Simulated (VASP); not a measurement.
# BN (F-43m) in VASP: single point with r2SCAN+rVV10

Aim: the single point of BN with r2SCAN+rVV10.

All numbers are computed with VASP 6.6.1; they aren't measurements. Logs are shortened: lines on timing, memory, paths and dates and some standing lists are left out, and cuts for length are marked.

## 1. The cell of the first run

Symmetry: F-43m, No. 216, cubic system. The conventional cell has a = 3.606 Å, b = 3.606 Å, c = 3.606 Å, α = 90.00°, β = 90.00°, γ = 90.00°. B (site symmetry -43m) has 4 N at 1.56 Å within 2.1 Å. Within 2.1 Å of N (site symmetry -43m) lie 4 B at 1.56 Å.

## 2. Single point, r2SCAN+rVV10

POSCAR reads:

```
BN
1.0
    0.0000000000      1.8029875173      1.8029875173
    1.8029875173      0.0000000000      1.8029875173
    1.8029875173      1.8029875173      0.0000000000
B N
1 1
Direct
    0.0000000000      0.0000000000      0.0000000000
    0.2500000000      0.2500000000      0.2500000000
```

INCAR.step1 reads:

```
PREC = Accurate
ENCUT = 1460
ISMEAR = 0
SIGMA = 0.02
LREAL = F
LASPH = T
NELM = 120
NBANDS = 11
GGA = PE
ALGO = Normal
EDIFF = 1E-5
LWAVE = T
LCHARG = F
GGA_COMPAT = F
```

INCAR.step2 reads:

```
PREC = Accurate
ENCUT = 1460
EDIFF = 1E-6
ISMEAR = 0
SIGMA = 0.02
LREAL = F
LASPH = T
NELM = 120
ALGO = Normal
ISIF = 2
LWAVE = F
LCHARG = F
METAGGA = R2SCAN
LMIXTAU = T
LUSE_VDW = T
IVDW_NL = 2
BPARAM = 11.95
CPARAM = 0.0093
NBANDS = 11
ISTART = 1
GGA_COMPAT = F
```

KPOINTS reads:

```
regular mesh
0
Gamma
  12 12 12
```

Potentials or basis: VASP PAW PBE potentials, release 64 (B_h, N_h).

On the command line:

```bash
> cat potpaw_PBE.64/B_h/POTCAR potpaw_PBE.64/N_h/POTCAR > POTCAR
> cp INCAR.step1 INCAR
> mpirun -np 1 vasp_std > vasp.out
> cp INCAR.step2 INCAR
> mpirun -np 1 vasp_std > vasp.out
```

OUTCAR:

```text
PREC = Accurate
   ENCUT = 1460
   EDIFF = 1E-6
   ISMEAR = 0
   LREAL = F
   LASPH = T
   NELM = 120
   ISIF = 2
   METAGGA = R2SCAN
   IVDW_NL = 2
   BPARAM = 11.95
   ISTART = 1

 ion  position               nearest neighbor table
   1  0.000  0.000  0.000-
   2  0.250  0.250  0.250-

  LATTYP: Found a face centered cubic cell.
 ALAT       =     3.6059750346

  Lattice vectors:

 A1 = (   0.0000000000,   1.8029875173,   1.8029875173)
 A2 = (   1.8029875173,   0.0000000000,   1.8029875173)
 A3 = (   1.8029875173,   1.8029875173,   0.0000000000)

Analysis of symmetry for initial positions (statically):
=====================================================================
 Subroutine PRICEL returns:
 Original cell was already a primitive cell.

 Routine SETGRP: Setting up the symmetry group for a
 face centered cubic supercell.

 Subroutine GETGRP returns: Found 24 space group operations
 (whereof 24 operations were pure point group operations)
 out of a pool of 48 trial point group operations.

The static configuration has the point symmetry T_d .

Analysis of symmetry for dynamics (positions and initial velocities):
=====================================================================
 Subroutine PRICEL returns:
 Original cell was already a primitive cell.

 Routine SETGRP: Setting up the symmetry group for a
 face centered cubic supercell.

 Subroutine GETGRP returns: Found 24 space group operations
 (whereof 24 operations were pure point group operations)
 out of a pool of 48 trial point group operations.

The dynamic configuration has the point symmetry T_d .

 Subroutine INISYM returns: Found 24 space group operations
 (whereof 24 operations are pure point group operations),
 and found     1 'primitive' translations

----------------------------------------------------------------------------------------

                                     Primitive cell

  volume of cell :      11.7222

  direct lattice vectors                    reciprocal lattice vectors
     0.000000000  1.802987517  1.802987517    -0.277317505  0.277317505  0.277317505
     1.802987517  0.000000000  1.802987517     0.277317505 -0.277317505  0.277317505
     1.802987517  1.802987517  0.000000000     0.277317505  0.277317505 -0.277317505

  length of vectors
     2.549809400  2.549809400  2.549809400     0.480328009  0.480328009  0.480328009

  position of ions in fractional coordinates (direct lattice)
     0.000000000  0.000000000  0.000000000
     0.250000000  0.250000000  0.250000000

  ion indices of the primitive-cell ions
   primitive index   ion index
                 1           1
                 2           2

----------------------------------------------------------------------------------------

 KPOINTS: regular mesh

Automatic generation of k-mesh.
 Grid dimensions read from file:
 generate k-points for:   12   12   12

 Generating k-lattice:

  Cartesian coordinates                     Fractional coordinates (reciprocal lattice)
    -0.023109792  0.023109792  0.023109792     0.083333333  0.000000000  0.000000000
     0.023109792 -0.023109792  0.023109792     0.000000000  0.083333333  0.000000000
     0.023109792  0.023109792 -0.023109792     0.000000000  0.000000000  0.083333333

  Length of vectors
     0.040027334  0.040027334  0.040027334

  Shift w.r.t. Gamma in fractional coordinates (k-lattice)
     0.000000000  0.000000000  0.000000000

 Subroutine IBZKPT returns following result:
 ===========================================

 Found     72 irreducible k-points:

 Following reciprocal coordinates:
            Coordinates               Weight
  0.000000  0.000000  0.000000      1.000000
  0.083333  0.000000  0.000000      8.000000
  0.166667  0.000000  0.000000      8.000000
  0.250000  0.000000  0.000000      8.000000
  0.333333  0.000000  0.000000      8.000000
  0.416667  0.000000  0.000000      8.000000
[... 16 lines left out ...]
  0.500000  0.166667  0.000000     24.000000
 -0.416667  0.166667  0.000000     24.000000
 [... further k-points ...]
   k-points           NKPTS =     72   k-points in BZ     NKDIM =     72   number of bands    NBANDS=     11
   number of dos      NEDOS =    301   number of ions     NIONS =      2
   total plane-waves  NPLWV =  32768
   dimension x,y,z NGX =    32 NGY =   32 NGZ =   32
   dimension x,y,z NGXF=    64 NGYF=   64 NGZF=   64
   ions per type =               1   1
   NGX,Y,Z   is equivalent  to a cutoff of  20.86, 20.86, 20.86 a.u.
   NGXF,Y,Z  is equivalent  to a cutoff of  41.73, 41.73, 41.73 a.u.
 SYSTEM =  unknown system
   PREC   = accura    normal or accurate (medium, high low for compatibility)
   ISTART =      1    job   : 0-new  1-cont  2-samecut
   ICHARG =      0    charge: 1-file 2-atom 10-const
   ISPIN  =      1    spin polarized calculation?
   LNONCOLLINEAR =      F non collinear calculations
   LSORBIT =      F    spin-orbit coupling
   LASPH  =      T    aspherical Exc in radial PAW
   ENCUT  = 1460.0 eV 107.31 Ry   10.36 a.u.   7.94  7.94  7.94*2*pi/ulx,y,z
   NELM   =    120;   NELMIN=  2; NELMDL=  0     # of ELM steps
   EDIFF  = 0.1E-05   stopping-criterion for ELM
   LREAL  =      F    real-space projection
   EDIFFG = 0.1E-04   stopping-criterion for IOM
   NSW    =      0    number of steps for IOM
   IBRION =     -1    ionic relax: 0-MD 1-quasi-New 2-CG
   NFREE  =      0    steps in history (QN), initial steepest desc. (CG)
   ISIF   =      2    stress and relaxation
   ISYM   =      2    0-nonsym 1-usesym 2-fastsym
   POTIM  = 0.5000    time-step for ionic-motion
   TEBEG  =    0.0;   TEEND  =   0.0 temperature during run
   PSTRESS=    0.0 pullay stress
   NELECT =       8.0000    total number of electrons
   NUPDOWN=      -1.0000    fix difference up-down
   EMIN   =  10.00;   EMAX   =-10.00  energy-range for DOS
   EFERMI =   0.00;   METHOD = LEGACY
   ISMEAR =     0;   SIGMA  =   0.02  broadening in eV -4-tet -1-fermi 0-gaus
   EFERMI_NEDOS =   21; number of points for ismear=-14 and -15
   IALGO  =     38    algorithm
   IMIX   =      4    mixing-type and parameters
     AMIX     =   0.40;   BMIX     =  1.00
     AMIX_MAG =   1.60;   BMIX_MAG =  1.00
  volume/ion in A,a.u.               =       5.86        39.55
  Fermi-wavevector in a.u.,A,eV,Ry     =   1.441348  2.723752 28.265877  2.077483
  Thomas-Fermi vector in A             =   2.559990
   LORBIT       =      0    0 simple, 1 ext, 2 COOP (PROOUT), +10 PAW based schemes
   METAGGA = R2SCAN    functional components
   LHFCALC =     F    Hartree Fock is set to
   AEXX    =    0.0000 exact exchange contribution
   IVDW_NL    =     2    kernel type
   BPARAM     =11.9500
   IVDW    =     0    specifies the selected vdW correction
   LEPSILON=     F    determine dielectric tensor
   LRPA    =     F    only Hartree local field effects (RPA)
 non-spin polarized calculation
 Gauss-broadening in eV      SIGMA  =   0.02
  energy-cutoff  :     1460.00
  volume of cell :       11.72
 maximum number of plane-waves:      1524
   NGX = 15   NGY = 15   NGZ = 15

 number of electron       8.0000000 magnetization

 Free energy of the ion-electron system (eV)
  ---------------------------------------------------
  ext. energy  EPLUGINS =         0.00000000
  ---------------------------------------------------
  free energy    TOTEN  =       -19.07544870 eV

  energy without entropy =      -19.07544870  energy(sigma->0) =      -19.07544870

 E-fermi :   9.2530     XC(G=0): -13.8314

 val. band max:        9.0306736901   @ k =   0.0000   0.0000   0.0000
 cond. band min:      13.9883972357   @ k =   0.5000   0.5000   0.0000
 fundamental gap:      4.9577235456
 Fermi energy:         9.2529613805

 k-point     1 :       0.0000    0.0000    0.0000
  band No.  band energies     occupation
      1     -12.3532      2.00000
      2       9.0307      2.00000
      3       9.0307      2.00000
      4       9.0307      2.00000
      5      18.6068      0.00000
      6      18.6068      0.00000
      7      18.6068      0.00000
      8      20.1876      0.00000
      9      35.2556      0.00000
     10      37.8113      0.00000
     11      37.8113      0.00000

 k-point     2 :       0.0833    0.0000    0.0000
  band No.  band energies     occupation
      1     -12.1771      2.00000
      2       8.0734      2.00000
      3       8.8433      2.00000
      4       8.8433      2.00000
      5      18.8311      0.00000
      6      18.8967      0.00000
      7      18.8967      0.00000
      8      20.7792      0.00000
      9      35.0404      0.00000
     10      35.6923      0.00000
     11      35.6923      0.00000

 k-point     3 :       0.1667    0.0000    0.0000
  band No.  band energies     occupation
      1     -11.6556      2.00000
      2       5.8677      2.00000
      3       8.3859      2.00000
      4       8.3859      2.00000
      5      19.1473      0.00000
      6      19.5697      0.00000
      7      19.5697      0.00000
      8      22.2035      0.00000
      9      34.0827      0.00000
     10      34.0827      0.00000
     11      34.4494      0.00000

 k-point     4 :       0.2500    0.0000    0.0000
  band No.  band energies     occupation
      1     -10.8149      2.00000
      2       3.2788      2.00000
      3       7.8558      2.00000
      4       7.8558      2.00000
      5      19.4339      0.00000
      6      20.2052      0.00000
      7      20.2052      0.00000
      8      23.6515      0.00000
      9      33.6936      0.00000
     10      33.6936      0.00000
     11      33.8703      0.00000
[... 239 lines left out ...]
 k-point    22 :       0.4167    0.1667    0.0000
  band No.  band energies     occupation
      1      -8.7987      2.00000
      2       0.4589      2.00000
      3       5.7418      2.00000
      4       5.9430      2.00000
      5      18.2300      0.00000
      6      22.3573      0.00000
      7      22.9027      0.00000
      8      23.7916      0.00000
      9      30.7571      0.00000
     10      36.8665      0.00000
     11      38.8951      0.00000

 k-point    23 :       0.5000    0.1667    0.0000
  band No.  band energies     occupation
      1      -7.8180      2.00000
      2      -1.1414      2.00000
      3       5.1272      2.00000
      4       6.0189      2.00000
      5      18.5869      0.00000
      6      22.2738      0.00000
      7      22.6260      0.00000
      8      25.2402      0.00000
      9      31.1597      0.00000
     10      37.1084      0.00000
     11      38.1224      0.00000

 k-point    24 :      -0.4167    0.1667    0.0000
  band No.  band energies     occupation
      1      -7.6340      2.00000
      2      -1.4123      2.00000
      3       4.7063      2.00000
      4       6.3491      2.00000
      5      19.0590      0.00000
      6      22.1213      0.00000
      7      22.2031      0.00000
      8      25.9374      0.00000
      9      31.4514      0.00000
     10      35.6607      0.00000
     11      37.4164      0.00000

 [... further k-points ...]
[... 5 lines left out ...]
  --------------------------------------------------------------------------------------
  -------------------------------------------------------------------------------------
  Total       -0.0186745     -0.0186745     -0.0186745      0.0000000      0.0000000      0.0000000
  in kB       -2.5524144     -2.5524144     -2.5524144      0.0000000      0.0000000      0.0000000
  external PRESSURE =      -2.5524144 kB  Pullay stress =       0.0000000 kB

 VOLUME and BASIS-vectors are now :
 -----------------------------------------------------------------------------
  energy-cutoff  :     1460.00
  volume of cell :       11.72
      direct lattice vectors                 reciprocal lattice vectors
     0.000000000  1.802987517  1.802987517    -0.277317505  0.277317505  0.277317505
     1.802987517  0.000000000  1.802987517     0.277317505 -0.277317505  0.277317505
     1.802987517  1.802987517  0.000000000     0.277317505  0.277317505 -0.277317505

 POSITION                                       TOTAL-FORCE (eV/Angst)
 -----------------------------------------------------------------------------------
      0.00000      0.00000      0.00000        -0.000000     -0.000000     -0.000000
      0.90149      0.90149      0.90149         0.000000      0.000000      0.000000
 -----------------------------------------------------------------------------------
    total drift:                               -0.000000     -0.000000     -0.000000

  FREE ENERGIE OF THE ION-ELECTRON SYSTEM (eV)
  ---------------------------------------------------
  free  energy   TOTEN  =       -19.0754487010 eV

  energy  without entropy=      -19.0754487010  energy(sigma->0) =      -19.07544870
```

Run time: 2.1 min. Hardware: 1 thread of Intel Xeon Platinum 8259CL at 2.50GHz (Skylake/Cascade Lake), shared host; peak memory 0.33 GiB.

What came out:

```
Free energy            : -19.0754 eV
Pressure               : -0.3 GPa
Band gap on the k mesh : 4.96 eV (least direct gap 9.58 eV)
```

Levels at points of the mesh, in eV from the valence-band top:
```
           k point  band 1  band 2  band 3  band 4  band 5  band 6  band 7  band 8  band 9
(0.00, 0.00, 0.00)  -21.38    0.00    0.00    0.00    9.58    9.58    9.58   11.16   26.22
(0.50, 0.00, 0.00)  -17.04  -11.16   -2.03   -2.03   10.86   11.51   11.51   16.45   24.94
(0.50, 0.50, 0.00)  -15.61   -9.38   -5.13   -5.13    4.96    9.83   19.40   19.40   22.30
```

Caveat: the PAW data sets were made with another functional, which shifts forces and pressure a little.
